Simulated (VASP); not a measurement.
# Si2Mo (I4/mmm) in VASP: relaxation of the atoms with PBE

Aim: the relaxation of the atoms of Si2Mo with PBE.

Everything below comes from runs of VASP 6.6.1. Logs are shortened: lines on timing, memory, paths and dates and some standing lists are left out, and cuts for length are marked.

## 1. The cell of the first run

The structure is tetragonal, space group I4/mmm (No. 139). The conventional cell has a = 3.200 Å, b = 3.200 Å, c = 7.861 Å, α = 90.00°, β = 90.00°, γ = 90.00°. Si (site symmetry 4mm) has 9 Si at 2.61 to 3.20 Å and 5 Mo at 2.62 Å within 3.4 Å. Mo (site symmetry 4/mmm) has 10 Si at 2.62 Å and 4 Mo at 3.20 Å within 3.5 Å.

## 2. Relaxation of the atoms, PBE

Contents of INCAR:

```
ALGO     = Normal         # electronic algorithm
EDIFF    = 1E-6           # SCF threshold, eV
EDIFFG   = -0.002         # ionic threshold
ENCUT    = 520            # plane-wave cutoff, eV
GGA      = PE             # functional
IBRION   = 2              # ionic algorithm
ISIF     = 2              # what is computed and relaxed
ISMEAR   = 1              # smearing method
LASPH    = T              # aspherical terms in the spheres
LCHARG   = F              # write CHGCAR
LREAL    = F              # projectors in reciprocal space
LWAVE    = F              # write WAVECAR
NELM     = 60             # most SCF steps
NSW      = 80             # ionic steps
PREC     = Accurate       # precision mode
SIGMA    = 0.2            # smearing width, eV
```

Contents of KPOINTS:

```
k-points
0
Gamma
  12 12 12
```

Contents of POSCAR:

```
Si2Mo
1.0
   -1.6000000000      1.6000000000      3.9305000000
    1.6000000000     -1.6000000000      3.9305000000
    1.6000000000      1.6000000000     -3.9305000000
Si Mo
2 1
Direct
    0.3330000000      0.3330000000      0.0000000000
    0.6670000000      0.6670000000      0.0000000000
    0.0000000000      0.0000000000      0.0000000000
```

Potentials or basis: VASP PAW PBE potentials, release 64 (Si, Mo_sv).

The run is started by

```console
> cat potpaw_PBE.64/Si/POTCAR potpaw_PBE.64/Mo_sv/POTCAR > POTCAR
> mpirun -np 1 vasp_std > vasp.out
```

OUTCAR:

```text
EDIFF = 1E-6
   EDIFFG = -0.002
   ENCUT = 520
   GGA = PE
   IBRION = 2
   ISIF = 2
   ISMEAR = 1
   LASPH = T
   LREAL = F
   NELM = 60
   NSW = 80
   PREC = Accurate

 ion  position               nearest neighbor table
   1  0.333  0.333  0.000-   2 2.61   2 2.61   2 2.61   2 2.61   3 2.62   3 2.62   3 2.62   3 2.62
                             3 2.62   2 2.63
   2  0.667  0.667  0.000-   1 2.61   1 2.61   1 2.61   1 2.61   3 2.62   3 2.62   3 2.62   3 2.62
                             3 2.62   1 2.63
   3  0.000  0.000  0.000-   2 2.62   1 2.62   2 2.62   1 2.62   2 2.62   1 2.62   1 2.62   2 2.62
                             1 2.62   2 2.62

  LATTYP: Found a body centered tetragonal cell.
 ALAT       =     3.2000000000
 C/A-ratio  =     2.4565625000

  Lattice vectors:

 A1 = (  -1.6000000000,   1.6000000000,   3.9305000000)
 A2 = (   1.6000000000,  -1.6000000000,   3.9305000000)
 A3 = (   1.6000000000,   1.6000000000,  -3.9305000000)

Analysis of symmetry for initial positions (statically):
=====================================================================
 Subroutine PRICEL returns:
 Original cell was already a primitive cell.

 Routine SETGRP: Setting up the symmetry group for a
 body centered tetragonal supercell.

 Subroutine GETGRP returns: Found 16 space group operations
 (whereof 16 operations were pure point group operations)
 out of a pool of 16 trial point group operations.

The static configuration has the point symmetry D_4h.

Analysis of symmetry for dynamics (positions and initial velocities):
=====================================================================
 Subroutine PRICEL returns:
 Original cell was already a primitive cell.

 Routine SETGRP: Setting up the symmetry group for a
 body centered tetragonal supercell.

 Subroutine GETGRP returns: Found 16 space group operations
 (whereof 16 operations were pure point group operations)
 out of a pool of 16 trial point group operations.

The dynamic configuration has the point symmetry D_4h.

 Subroutine INISYM returns: Found 16 space group operations
 (whereof 16 operations are pure point group operations),
 and found     1 'primitive' translations

----------------------------------------------------------------------------------------

                                     Primitive cell

  volume of cell :      40.2483

  direct lattice vectors                    reciprocal lattice vectors
    -1.600000000  1.600000000  3.930500000     0.000000000  0.312500000  0.127210279
     1.600000000 -1.600000000  3.930500000     0.312500000  0.000000000  0.127210279
     1.600000000  1.600000000 -3.930500000     0.312500000  0.312500000  0.000000000

  length of vectors
     4.535287229  4.535287229  4.535287229     0.337399918  0.337399918  0.441941738

  position of ions in fractional coordinates (direct lattice)
     0.333000000  0.333000000  0.000000000
     0.667000000  0.667000000  0.000000000
     0.000000000  0.000000000  0.000000000

  ion indices of the primitive-cell ions
   primitive index   ion index
                 1           1
                 2           2
                 3           3

----------------------------------------------------------------------------------------

 KPOINTS: k-points

Automatic generation of k-mesh.
 Grid dimensions read from file:
 generate k-points for:   12   12   12

 Generating k-lattice:

  Cartesian coordinates                     Fractional coordinates (reciprocal lattice)
     0.000000000  0.026041667  0.010600857     0.083333333  0.000000000 -0.000000000
     0.026041667  0.000000000  0.010600857     0.000000000  0.083333333 -0.000000000
     0.026041667  0.026041667  0.000000000     0.000000000  0.000000000  0.083333333

  Length of vectors
     0.028116660  0.028116660  0.036828478

  Shift w.r.t. Gamma in fractional coordinates (k-lattice)
     0.000000000  0.000000000  0.000000000

 Subroutine IBZKPT returns following result:
 ===========================================

 Found    163 irreducible k-points:

 Following reciprocal coordinates:
            Coordinates               Weight
  0.000000  0.000000  0.000000      1.000000
  0.083333 -0.000000  0.000000      8.000000
  0.166667 -0.000000  0.000000      8.000000
  0.250000 -0.000000  0.000000      8.000000
  0.333333 -0.000000  0.000000      8.000000
  0.416667  0.000000  0.000000      8.000000
[... 16 lines left out ...]
  0.500000  0.166667  0.000000     16.000000
 -0.416667  0.166667  0.000000     16.000000
 [... further k-points ...]
   k-points           NKPTS =    163   k-points in BZ     NKDIM =    163   number of bands    NBANDS=     15
   number of dos      NEDOS =    301   number of ions     NIONS =      3
   total plane-waves  NPLWV =  46656
   dimension x,y,z NGX =    36 NGY =   36 NGZ =   36
   dimension x,y,z NGXF=    72 NGYF=   72 NGZF=   72
   ions per type =               2   1
   NGX,Y,Z   is equivalent  to a cutoff of  13.20, 13.20, 13.20 a.u.
   NGXF,Y,Z  is equivalent  to a cutoff of  26.39, 26.39, 26.39 a.u.
 SYSTEM =  unknown system
   PREC   = accura    normal or accurate (medium, high low for compatibility)
   ISTART =      0    job   : 0-new  1-cont  2-samecut
   ICHARG =      2    charge: 1-file 2-atom 10-const
   ISPIN  =      1    spin polarized calculation?
   LNONCOLLINEAR =      F non collinear calculations
   LSORBIT =      F    spin-orbit coupling
   LASPH  =      T    aspherical Exc in radial PAW
   ENCUT  =  520.0 eV  38.22 Ry    6.18 a.u.   8.43  8.43  8.43*2*pi/ulx,y,z
   NELM   =     60;   NELMIN=  2; NELMDL= -5     # of ELM steps
   EDIFF  = 0.1E-05   stopping-criterion for ELM
   LREAL  =      F    real-space projection
   EDIFFG = -.2E-02   stopping-criterion for IOM
   NSW    =     80    number of steps for IOM
   IBRION =      2    ionic relax: 0-MD 1-quasi-New 2-CG
   NFREE  =      1    steps in history (QN), initial steepest desc. (CG)
   ISIF   =      2    stress and relaxation
   ISYM   =      2    0-nonsym 1-usesym 2-fastsym
   POTIM  = 0.5000    time-step for ionic-motion
   TEBEG  =    0.0;   TEEND  =   0.0 temperature during run
   PSTRESS=    0.0 pullay stress
   NELECT =      22.0000    total number of electrons
   NUPDOWN=      -1.0000    fix difference up-down
   EMIN   =  10.00;   EMAX   =-10.00  energy-range for DOS
   EFERMI =   0.00;   METHOD = LEGACY
   ISMEAR =     1;   SIGMA  =   0.20  broadening in eV -4-tet -1-fermi 0-gaus
   EFERMI_NEDOS =   21; number of points for ismear=-14 and -15
   IALGO  =     38    algorithm
   IMIX   =      4    mixing-type and parameters
     AMIX     =   0.40;   BMIX     =  1.00
     AMIX_MAG =   1.60;   BMIX_MAG =  1.00
  volume/ion in A,a.u.               =      13.42        90.54
  Fermi-wavevector in a.u.,A,eV,Ry     =   1.338546  2.529484 24.377614  1.791704
  Thomas-Fermi vector in A             =   2.467007
   LORBIT       =      0    0 simple, 1 ext, 2 COOP (PROOUT), +10 PAW based schemes
   GGA     = PE    functional components
   LHFCALC =     F    Hartree Fock is set to
   AEXX    =    0.0000 exact exchange contribution
   IVDW    =     0    specifies the selected vdW correction
   LEPSILON=     F    determine dielectric tensor
   LRPA    =     F    only Hartree local field effects (RPA)
 conjugate gradient relaxation of ions
 non-spin polarized calculation
 Methfessel and Paxton  Order N= 1 SIGMA  =   0.20
  energy-cutoff  :      520.00
  volume of cell :       40.25
 maximum number of plane-waves:      1112
 NGX is ok and might be reduce to    36

--------------------------------------- Ionic step        1  -------------------------------------------

 number of electron      22.0000000 magnetization

 Free energy of the ion-electron system (eV)
  ---------------------------------------------------
  ext. energy  EPLUGINS =         0.00000000
  ---------------------------------------------------
  free energy    TOTEN  =       -23.25210718 eV

  energy without entropy =      -23.25266536  energy(sigma->0) =      -23.25229324

------------------------ aborting loop because EDIFF is reached ----------------------------------------

  FORCE on cell =-STRESS in cart. coord.  units (eV):
  Direction    XX          YY          ZZ          XY          YZ          ZX
  --------------------------------------------------------------------------------------
  -------------------------------------------------------------------------------------
  Total        0.7080307      0.7080307      0.3895063      0.0000000     -0.0000000      0.0000000
  in kB       28.1847979     28.1847979     15.5051971      0.0000000     -0.0000000      0.0000000
  external PRESSURE =      23.9582643 kB  Pullay stress =       0.0000000 kB
[... 59 lines left out ...]
  energy  without entropy=      -23.2564433698  energy(sigma->0) =      -23.25635080

--------------------------------------- Ionic step        3  -------------------------------------------

 number of electron      22.0000000 magnetization

 Free energy of the ion-electron system (eV)
  ---------------------------------------------------
  ext. energy  EPLUGINS =         0.00000000
  ---------------------------------------------------
  free energy    TOTEN  =       -23.25635145 eV

  energy without entropy =      -23.25644322  energy(sigma->0) =      -23.25638204

 E-fermi :  12.2569     XC(G=0): -12.4267

 val. band max:       12.2128741779   @ k =  -0.4167   0.5000   0.3333
 cond. band min:      12.2658852706   @ k =   0.0833  -0.0000   0.0000
 fundamental gap:      0.0530110927
 Fermi energy:        12.2569282686

 k-point     1 :       0.0000    0.0000    0.0000
  band No.  band energies     occupation
      1     -48.4643      2.00000
      2     -22.6176      2.00000
      3     -22.5375      2.00000
      4     -22.5375      2.00000
      5      -1.1665      2.00000
      6       5.8696      2.00000
      7       8.8022      2.00000
      8       9.2076      2.00000
      9       9.6496      2.00000
     10       9.6496      2.00000
     11      12.6402     -0.02076
     12      15.4134     -0.00000
     13      15.4509     -0.00000
     14      15.7969     -0.00000
     15      15.7969     -0.00000
[... 397 lines left out ...]
 k-point    24 :      -0.4167    0.1667    0.0000
  band No.  band energies     occupation
      1     -48.4426      2.00000
      2     -22.7675      2.00000
      3     -22.5907      2.00000
      4     -22.5760      2.00000
      5       1.7703      2.00000
      6       4.2934      2.00000
      7       6.9051      2.00000
      8       8.2898      2.00000
      9       9.6074      2.00000
     10      10.1721      2.00000
     11      10.3471      2.00000
     12      14.2728     -0.00000
     13      14.5647     -0.00000
     14      15.9890     -0.00000
     15      16.6176      0.00000

 [... further k-points ...]

------------------------ aborting loop because EDIFF is reached ----------------------------------------

  FORCE on cell =-STRESS in cart. coord.  units (eV):
  Direction    XX          YY          ZZ          XY          YZ          ZX
  --------------------------------------------------------------------------------------
  -------------------------------------------------------------------------------------
  Total        0.7611444      0.7611444      0.4693530      0.0000000     -0.0000000     -0.0000000
  in kB       30.2991110     30.2991110     18.6836809      0.0000000     -0.0000000     -0.0000000
  external PRESSURE =      26.4273010 kB  Pullay stress =       0.0000000 kB
[... 18 lines left out ...]
  FREE ENERGIE OF THE ION-ELECTRON SYSTEM (eV)
  ---------------------------------------------------
  free  energy   TOTEN  =       -23.2563514513 eV

  energy  without entropy=      -23.2564432224  energy(sigma->0) =      -23.25638204

 reached required accuracy - stopping structural energy minimisation
```

Wall time 78 s (1 thread of Intel Xeon 6975P-C (Granite Rapids), shared host); peak memory 0.26 GiB.

Results:

* Free energy: -23.2564 eV
* Energy gained by relaxing: 1.4 meV/atom
* Ionic steps: 3
* Pressure after relaxing: 2.6 GPa
* Band gap on the k mesh: zero (bands 11 and 12 overlap by 0.95 eV)

The path:
| step | energy change (eV) | largest force (eV/Å) | pressure (GPa) |
| --- | --- | --- | --- |
| 1 | 0.0000 | 0.2801 | 2.40 |
| 2 | -0.0042 | 0.0294 | 2.61 |
| 3 | -0.0042 | 0.0005 | 2.64 |

Final structure:
```
Si Mo
1.0
    -1.60000    1.60000    3.93050
     1.60000   -1.60000    3.93050
     1.60000    1.60000   -3.93050
Si Mo
2 1
Direct
  0.33492 0.33492 0.00000
  0.66508 0.66508 0.00000
  0.00000 0.00000 0.00000
```

The gap in the log of VASP goes by the Fermi energy; the results here count the filled bands.